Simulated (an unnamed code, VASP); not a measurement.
InGa3N4: VASP beside the unnamed code

```xyz
8
Lattice="3.2942 0.0000 0.0000 0.0000 3.2942 0.0000 0.0000 0.0000 9.3976" Properties=species:S:1:pos:R:3 pbc="T T T"
In    0.0000    0.0000    0.0000
Ga    1.6471    1.6471    2.4814
Ga    0.0000    0.0000    4.6988
Ga    1.6471    1.6471    6.9162
N     1.6471    0.0000    1.3854
N     0.0000    1.6471    3.5913
N     1.6471    0.0000    5.8063
N     0.0000    1.6471    8.0123
```

Alike in both runs: functional PBE; k mesh 8 × 8 × 4; no spin polarisation.

The unnamed code relaxed the structure, and its values are those at the end. VASP's run is a single point on that final structure, the one shown.

```csv
,VASP,unnamed code
version,VASP 6.6.1,unnamed code
potentials or method,"VASP PAW PBE potentials, release 64 (In_d, Ga_d, N), cutoff 600 eV","scalar-relativistic, plane waves, PAW"
occupations,"gaussian, width 0.01 eV",fixed
valence electrons in the cell,72,72
```

|  | VASP | unnamed code | unnamed code less VASP |
| --- | --- | --- | --- |
| gap on the k mesh at the Fermi level (eV) | 0.74 | 0.74 | +0.001 |
| least direct gap on the mesh (eV) | 0.74 | 0.74 | +0.001 |
| pressure (GPa) | 0.0 | 0.0 | -0.04 |
| rms of the force components (eV/Å) | 0.003 | 0.000 | -0.0029 |

Cost of the runs:

|  | VASP | unnamed code |
| --- | --- | --- |
| wall time | not given | 8.4 s |
| run on | 1 core | 4 threads |
| processor | Intel Xeon Platinum 8488C (Sapphire Rapids) | Intel Xeon 6975P-C (Granite Rapids) |
| launch command | `mpirun -np 1 vasp_std > vasp.out` | `dft run input.yaml --threads 4 --pin off --max-ram 8192MiB --backend cpu --events-out ev --progress --plain --runs-dir out` |

Each time is that of a single run on a host shared with other jobs, which can slow it. The unnamed code's time covers its whole relaxation, of 3 steps. The unnamed code was a development build.
